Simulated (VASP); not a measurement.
Wanted: the native input for a VASP 6.6.1 run.

- Task: single point
- Functional: PBE
- Potentials or basis: VASP PAW PBE potentials, release 64 (F)
- Cutoff: 520 eV
- k mesh: 15 × 15 × 15
- Occupations: fermi-dirac, width 0.08 eV
- Spin: no spin polarisation
- Dipole correction: no
- Further INCAR settings: ALGO = Normal; EDIFF = 1e-06; NBANDS = 10

The structure of F lies in POSCAR:

```
F
1.0
    2.2086090806      0.0000000000      0.0000000000
    0.0000000000      2.2086090806      0.0000000000
    0.0000000000      0.0000000000      2.2086090806
F
1
Direct
    0.0000000000      0.0000000000      0.0000000000
```

This cell differs from its parent crystal: volume scaled by 1.02.

One way to write it, as run:

INCAR

```
SYSTEM = F
  PREC = Accurate
  ENCUT = 520
  EDIFF = 1E-6
  ISMEAR = -1
  SIGMA = 0.08
  LREAL = .FALSE.
  LASPH = .TRUE.
  NELM = 60
  ALGO = Normal
  ISIF = 2
  LWAVE = .FALSE.
  LCHARG = .FALSE.
  GGA = PE
  NBANDS = 10
```

KPOINTS

```
Automatic mesh
0
G
  15 15 15
  0 0 0
```

Potentials or basis: VASP PAW PBE potentials, release 64 (F).

The run is started by

```console
$ cat potpaw_PBE.64/F/POTCAR > POTCAR
$ mpirun -np 1 vasp_std > vasp.out
```

Results of the run:

| Property | Result |
| --- | --- |
| Pressure | -1.9 GPa |

Caveat: an odd number of electrons without spin polarisation forces a metal; a magnetic or distorted state may lie lower.

Wall time 5.6 s on 1 thread of Intel Xeon 8259CL (shared host), peak memory 0.11 GiB.
